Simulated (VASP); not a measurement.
# GdCoGeH (P4/nmm) in VASP: single point with PBE

Aim: the single point of GdCoGeH with PBE.

Program: VASP 6.6.1. These are calculated values, not measurements. Logs are shortened: lines on timing, memory, paths and dates and some standing lists are left out, and cuts for length are marked.

**1. The cell of the first run**

It takes space group P4/nmm (No. 129, tetragonal). The conventional cell has a = 3.953 Å, b = 3.953 Å, c = 7.568 Å, α = 90.00°, β = 90.00°, γ = 90.00°. Within 3.2 Å of Gd (site symmetry 4mm) lie 4 H at 2.36 Å and 4 Ge at 3.06 Å and 4 Co at 3.18 Å. Within 3.3 Å of H (site symmetry -4m2) lie 4 Gd at 2.36 Å and 4 H at 2.80 Å and 4 Ge at 3.22 Å. Within 3.3 Å of Ge (site symmetry 4mm) lie 4 Co at 2.34 Å and 4 Gd at 3.06 Å and 4 H at 3.22 Å. Co (site symmetry -4m2) has 4 Ge at 2.34 Å and 4 Co at 2.80 Å and 4 Gd at 3.18 Å within 3.2 Å.

**2. Single point, PBE, collinear spin, ferromagnetic start**

File POSCAR:

```
GdCoGeH
1.0
    3.9528732600      0.0000000000      0.0000000000
    0.0000000000      3.9528732600      0.0000000000
    0.0000000000      0.0000000000      7.5681873500
Gd H Ge Co
2 2 2 2
Direct
    0.2500000000      0.2500000000      0.6709000000
    0.7500000000      0.7500000000      0.3291000000
    0.2500000000      0.7500000000      0.5000000000
    0.7500000000      0.2500000000      0.5000000000
    0.2500000000      0.2500000000      0.1643000000
    0.7500000000      0.7500000000      0.8357000000
    0.7500000000      0.2500000000      0.0000000000
    0.2500000000      0.7500000000      0.0000000000
```

File INCAR.step1:

```
SYSTEM = GdCoGeH
  PREC = Accurate
  ENCUT = 520
  EDIFF = 1E-7
  ISMEAR = -1
  SIGMA = 0.1
  LREAL = .False.
  LASPH = .True.
  NELM = 150
  ALGO = Normal
  ISIF = 2
  LWAVE = .False.
  LCHARG = .True.
  ISPIN = 2
  MAGMOM = 7.47 7.47 -0.01 -0.01 -0.01 -0.01 0.04 0.04
  LMAXMIX = 6
  GGA = PE
  NBANDS = 56
```

File KPOINTS.step1:

```
Automatic mesh
0
Gamma
  5 5 3
  0.5 0.5 0.5
```

File INCAR.step2:

```
SYSTEM = GdCoGeH
  PREC = Accurate
  ENCUT = 520
  EDIFF = 1E-7
  ISMEAR = -5
  SIGMA = 0.1
  LREAL = .False.
  LASPH = .True.
  NELM = 150
  ALGO = Normal
  ISIF = 2
  LWAVE = .False.
  LCHARG = .False.
  ISPIN = 2
  MAGMOM = 7.47 7.47 -0.01 -0.01 -0.01 -0.01 0.04 0.04
  LORBIT = 11
  LMAXMIX = 6
  GGA = PE
  NEDOS = 2001
  ICHARG = 11
```

File KPOINTS.step2:

```
regular mesh
0
Gamma
  8 8 5
  0 0 0
```

Potentials or basis: VASP PAW PBE potentials, release 64 (Gd, H, Ge_d, Co).

Command:

```sh
cat potpaw_PBE.64/Gd/POTCAR potpaw_PBE.64/H/POTCAR potpaw_PBE.64/Ge_d/POTCAR potpaw_PBE.64/Co/POTCAR > POTCAR
cp INCAR.step1 INCAR
cp KPOINTS.step1 KPOINTS
mpirun -np 1 vasp_std > vasp.out
cp INCAR.step2 INCAR
cp KPOINTS.step2 KPOINTS
mpirun -np 1 vasp_std > vasp.out
```

OUTCAR:

```text
SYSTEM = GdCoGeH
   PREC = Accurate
   ENCUT = 520
   EDIFF = 1E-7
   ISMEAR = -5
   LREAL = .False.
   LASPH = .True.
   NELM = 150
   ISIF = 2
   ISPIN = 2
   LORBIT = 11
   GGA = PE
   ICHARG = 11

 ion  position               nearest neighbor table
   1  0.250  0.250  0.671-   6 3.06   6 3.06   6 3.06   6 3.06   8 3.18   8 3.18   7 3.18   7 3.18

   2  0.750  0.750  0.329-   5 3.06   5 3.06   5 3.06   5 3.06   7 3.18   8 3.18   8 3.18   7 3.18

   3  0.250  0.750  0.500-
   4  0.750  0.250  0.500-
   5  0.250  0.250  0.164-   7 2.34   8 2.34   8 2.34   7 2.34   2 3.06   2 3.06   2 3.06   2 3.06

   6  0.750  0.750  0.836-   7 2.34   8 2.34   7 2.34   8 2.34   1 3.06   1 3.06   1 3.06   1 3.06

   7  0.750  0.250  0.000-   5 2.34   6 2.34   6 2.34   5 2.34   8 2.80   8 2.80   8 2.80   8 2.80
                             1 3.18   2 3.18   2 3.18   1 3.18
   8  0.250  0.750  0.000-   5 2.34   6 2.34   5 2.34   6 2.34   7 2.80   7 2.80   7 2.80   7 2.80
                             2 3.18   1 3.18   2 3.18   1 3.18

  LATTYP: Found a simple tetragonal cell.
 ALAT       =     3.9528732600
 C/A-ratio  =     1.9146040999

  Lattice vectors:

 A1 = (   3.9528732600,   0.0000000000,   0.0000000000)
 A2 = (   0.0000000000,   3.9528732600,   0.0000000000)
 A3 = (   0.0000000000,   0.0000000000,   7.5681873500)

Analysis of symmetry for initial positions (statically):
=====================================================================
 Subroutine PRICEL returns:
 Original cell was already a primitive cell.

 Routine SETGRP: Setting up the symmetry group for a
 simple tetragonal supercell.

 Subroutine GETGRP returns: Found 16 space group operations
 (whereof  4 operations were pure point group operations)
 out of a pool of 16 trial point group operations.

The static configuration has the point symmetry C_2h.
 The point group associated with its full space group is D_4h.

Analysis of symmetry for dynamics (positions and initial velocities):
=====================================================================
 Subroutine PRICEL returns:
 Original cell was already a primitive cell.

 Routine SETGRP: Setting up the symmetry group for a
 simple tetragonal supercell.

 Subroutine GETGRP returns: Found 16 space group operations
 (whereof  4 operations were pure point group operations)
 out of a pool of 16 trial point group operations.

The dynamic configuration has the point symmetry C_2h.
 The point group associated with its full space group is D_4h.

Analysis of structural, dynamic, and magnetic symmetry:
=====================================================================
 Subroutine PRICEL returns:
 Original cell was already a primitive cell.

 Routine SETGRP: Setting up the symmetry group for a
 simple tetragonal supercell.

 Subroutine GETGRP returns: Found 16 space group operations
 (whereof  4 operations were pure point group operations)
 out of a pool of 16 trial point group operations.

The overall configuration has the point symmetry C_2h.
 The point group associated with its full space group is D_4h.

 Subroutine INISYM returns: Found 16 space group operations
 (whereof  4 operations are pure point group operations),
 and found     1 'primitive' translations

----------------------------------------------------------------------------------------

                                     Primitive cell

  volume of cell :     118.2545

  direct lattice vectors                    reciprocal lattice vectors
     3.952873260  0.000000000  0.000000000     0.252980537  0.000000000  0.000000000
     0.000000000  3.952873260  0.000000000     0.000000000  0.252980537  0.000000000
     0.000000000  0.000000000  7.568187350     0.000000000  0.000000000  0.132132036

  length of vectors
     3.952873260  3.952873260  7.568187350     0.252980537  0.252980537  0.132132036

  position of ions in fractional coordinates (direct lattice)
     0.250000000  0.250000000  0.670900000
     0.750000000  0.750000000  0.329100000
     0.250000000  0.750000000  0.500000000
     0.750000000  0.250000000  0.500000000
[... 77 lines left out ...]
   NGX,Y,Z   is equivalent  to a cutoff of  12.62, 12.62, 12.30 a.u.
   NGXF,Y,Z  is equivalent  to a cutoff of  25.23, 25.23, 24.60 a.u.
 SYSTEM =  GdCoGeH
   PREC   = accura    normal or accurate (medium, high low for compatibility)
   ISTART =      0    job   : 0-new  1-cont  2-samecut
   ICHARG =     11    charge: 1-file 2-atom 10-const
   ISPIN  =      2    spin polarized calculation?
   LNONCOLLINEAR =      F non collinear calculations
   LSORBIT =      F    spin-orbit coupling
   LASPH  =      T    aspherical Exc in radial PAW
   ENCUT  =  520.0 eV  38.22 Ry    6.18 a.u.   7.35  7.35 14.07*2*pi/ulx,y,z
   NELM   =    150;   NELMIN=  2; NELMDL=  0     # of ELM steps
   EDIFF  = 0.1E-06   stopping-criterion for ELM
   LREAL  =      F    real-space projection
   EDIFFG = 0.1E-05   stopping-criterion for IOM
   NSW    =      0    number of steps for IOM
   IBRION =     -1    ionic relax: 0-MD 1-quasi-New 2-CG
   NFREE  =      0    steps in history (QN), initial steepest desc. (CG)
   ISIF   =      2    stress and relaxation
   ISYM   =      2    0-nonsym 1-usesym 2-fastsym
   POTIM  = 0.5000    time-step for ionic-motion
   TEBEG  =    0.0;   TEEND  =   0.0 temperature during run
   PSTRESS=    0.0 pullay stress
   NELECT =      84.0000    total number of electrons
   NUPDOWN=      -1.0000    fix difference up-down
   EMIN   =  10.00;   EMAX   =-10.00  energy-range for DOS
   EFERMI =   0.00;   METHOD = LEGACY
   ISMEAR =    -5;   SIGMA  =   0.10  broadening in eV -4-tet -1-fermi 0-gaus
   EFERMI_NEDOS =   21; number of points for ismear=-14 and -15
   IALGO  =     38    algorithm
   IMIX   =      4    mixing-type and parameters
     AMIX     =   0.40;   BMIX     =  1.00
     AMIX_MAG =   1.60;   BMIX_MAG =  1.00
  volume/ion in A,a.u.               =      14.78        99.75
  Fermi-wavevector in a.u.,A,eV,Ry     =   1.460703  2.760329 29.030131  2.133654
  Thomas-Fermi vector in A             =   2.577122
   LORBIT       =     11    0 simple, 1 ext, 2 COOP (PROOUT), +10 PAW based schemes
   GGA     = PE    functional components
   LHFCALC =     F    Hartree Fock is set to
   AEXX    =    0.0000 exact exchange contribution
   IVDW    =     0    specifies the selected vdW correction
   LEPSILON=     F    determine dielectric tensor
   LRPA    =     F    only Hartree local field effects (RPA)
 spin polarized calculation
 Fermi weights with tetrahedron method with Bloechl corrections
  energy-cutoff  :      520.00
  volume of cell :      118.25
 maximum number of plane-waves:      3220
 NGX is ok and might be reduce to    30

 number of electron      84.0000024 magnetization      14.1396862

 Free energy of the ion-electron system (eV)
  ---------------------------------------------------
  ext. energy  EPLUGINS =         0.00000000
  ---------------------------------------------------
  free energy    TOTEN  =       -58.55326227 eV

  energy without entropy =      -58.55326227  energy(sigma->0) =      -58.55326227

 E-fermi :   5.8108     XC(G=0): -11.4480

 val. band max:        5.8480998383   @ k =   0.2500   0.2500   0.2000
 cond. band min:       5.7989963506   @ k =   0.0000   0.0000   0.0000
 fundamental gap:     -0.0491034877
 Fermi energy:         5.8108216667

 spin component 1

 k-point     1 :       0.0000    0.0000    0.0000
  band No.  band energies     occupation
      1     -39.2231      1.00000
      2     -39.2014      1.00000
      3     -18.2032      1.00000
      4     -18.2032      1.00000
      5     -18.1964      1.00000
      6     -18.1964      1.00000
[... 1357 lines left out ...]
     53       8.0518      0.00000
     54       8.0518      0.00000

 [... further k-points ...]

 spin component 2

 k-point     1 :       0.0000    0.0000    0.0000
  band No.  band energies     occupation
      1     -36.1046      1.00000
      2     -36.0756      1.00000
      3     -18.2051      1.00000
      4     -18.2051      1.00000
      5     -18.1984      1.00000
      6     -18.1984      1.00000
[... 1357 lines left out ...]
     53       8.6436      0.00000
     54       8.6436      0.00000

 [... further k-points ...]

 [bands above 54 left out]

------------------------ aborting loop because EDIFF is reached ----------------------------------------

  FORCE on cell =-STRESS in cart. coord.  units (eV):
  Direction    XX          YY          ZZ          XY          YZ          ZX
  --------------------------------------------------------------------------------------
  -------------------------------------------------------------------------------------
  Total       -1.8014985     -1.8014985     -1.4090687      0.0000000     -0.0000000      0.0000000
  in kB      -24.4076990    -24.4076990    -19.0908420      0.0000000     -0.0000000      0.0000000
  external PRESSURE =     -22.6354133 kB  Pullay stress =       0.0000000 kB

 VOLUME and BASIS-vectors are now :
 -----------------------------------------------------------------------------
  energy-cutoff  :      520.00
  volume of cell :      118.25
      direct lattice vectors                 reciprocal lattice vectors
     3.952873260  0.000000000  0.000000000     0.252980537  0.000000000  0.000000000
     0.000000000  3.952873260  0.000000000     0.000000000  0.252980537  0.000000000
     0.000000000  0.000000000  7.568187350     0.000000000  0.000000000  0.132132036

 POSITION                                       TOTAL-FORCE (eV/Angst)
 -----------------------------------------------------------------------------------
      0.98822      0.98822      5.07750        -0.000000      0.000000     -0.264852
      2.96465      2.96465      2.49069        -0.000000     -0.000000      0.264852
      0.98822      2.96465      3.78409        -0.000000      0.000000      0.000000
      2.96465      0.98822      3.78409        -0.000000     -0.000000      0.000000
      0.98822      0.98822      1.24345         0.000000      0.000000      0.495824
      2.96465      2.96465      6.32473         0.000000     -0.000000     -0.495824
      2.96465      0.98822      0.00000         0.000000      0.000000      0.000000
      0.98822      2.96465      0.00000        -0.000000      0.000000      0.000000
 -----------------------------------------------------------------------------------
    total drift:                                0.000000      0.000000     -0.000000

  FREE ENERGIE OF THE ION-ELECTRON SYSTEM (eV)
  ---------------------------------------------------
  free  energy   TOTEN  =       -58.5532622732 eV

  energy  without entropy=      -58.5532622732  energy(sigma->0) =      -58.55326227

 total charge

# of ion       s       p       d       f       tot
--------------------------------------------------
    1        2.023   5.621   0.512   7.013  15.169
    2        2.023   5.621   0.512   7.013  15.169
    3        0.534   0.005   0.000   0.000   0.540
    4        0.534   0.005   0.000   0.000   0.540
    5        1.134   1.334  10.068   0.000  12.535
    6        1.134   1.334  10.068   0.000  12.535
    7        0.430   0.498   7.428   0.000   8.356
    8        0.430   0.498   7.428   0.000   8.356
--------------------------------------------------
tot          8.243  14.917  36.015  14.026  73.201

 magnetization (x)

# of ion       s       p       d       f       tot
--------------------------------------------------
    1       -0.006  -0.081   0.085   6.791   6.788
    2       -0.006  -0.081   0.085   6.791   6.788
    3       -0.014   0.001   0.000   0.000  -0.014
    4       -0.014   0.001   0.000   0.000  -0.014
    5       -0.007  -0.014   0.003   0.000  -0.018
    6       -0.007  -0.014   0.003   0.000  -0.018
    7       -0.005   0.001   0.037   0.000   0.034
    8       -0.005   0.001   0.037   0.000   0.034
--------------------------------------------------
tot         -0.064  -0.187   0.250  13.582  13.581
```

It took 17 min on 1 thread of Intel Xeon 6975P-C (Granite Rapids), shared host; peak memory 0.59 GiB.

What came out:

```
Net moment                                            : 14.14 μB per cell
Site moments                                          : Gd +6.79; H -0.01; Ge -0.02; Co +0.03 μB
Valence electrons inside the program's atomic spheres : Gd 15.17; H 0.54; Ge 12.54; Co 8.36
```

Levels at points of the mesh, in eV from the Fermi level:
Spin up:
| k point | band 45 | band 46 | band 47 | band 48 | band 49 | band 50 | band 51 | band 52 | band 53 | band 54 |
| --- | --- | --- | --- | --- | --- | --- | --- | --- | --- | --- |
| (0.00, 0.00, 0.00) | -0.70 | -0.67 | -0.67 | -0.51 | -0.17 | 0.04 | 0.09 | 2.31 | 2.31 | 2.76 |
| (0.50, 0.00, 0.00) | -1.39 | -1.39 | -1.22 | -1.22 | 0.67 | 0.67 | 1.38 | 1.38 | 1.92 | 1.92 |
| (0.50, 0.50, 0.00) | -1.88 | -1.88 | -1.09 | -1.09 | -0.89 | -0.89 | 0.24 | 0.24 | 2.26 | 2.26 |
Spin down:
```tsv
k point	band 31	band 32	band 33	band 34	band 35	band 36	band 37	band 38	band 39	band 40
(0.00, 0.00, 0.00)	-0.66	-0.55	-0.55	-0.23	-0.10	-0.01	0.39	0.60	0.60	0.74
(0.50, 0.00, 0.00)	-1.36	-1.36	-1.17	-1.17	0.33	0.33	0.64	0.64	0.71	0.71
(0.50, 0.50, 0.00)	-1.82	-1.82	-0.95	-0.95	-0.86	-0.86	0.32	0.32	0.69	0.69
```

Caveat: spin-orbit coupling is left out, which moves the levels of the heavy elements; semilocal functionals describe open f shells poorly, which spoils levels, moments and volumes. The state reached can hang on the start; a lower one may exist.
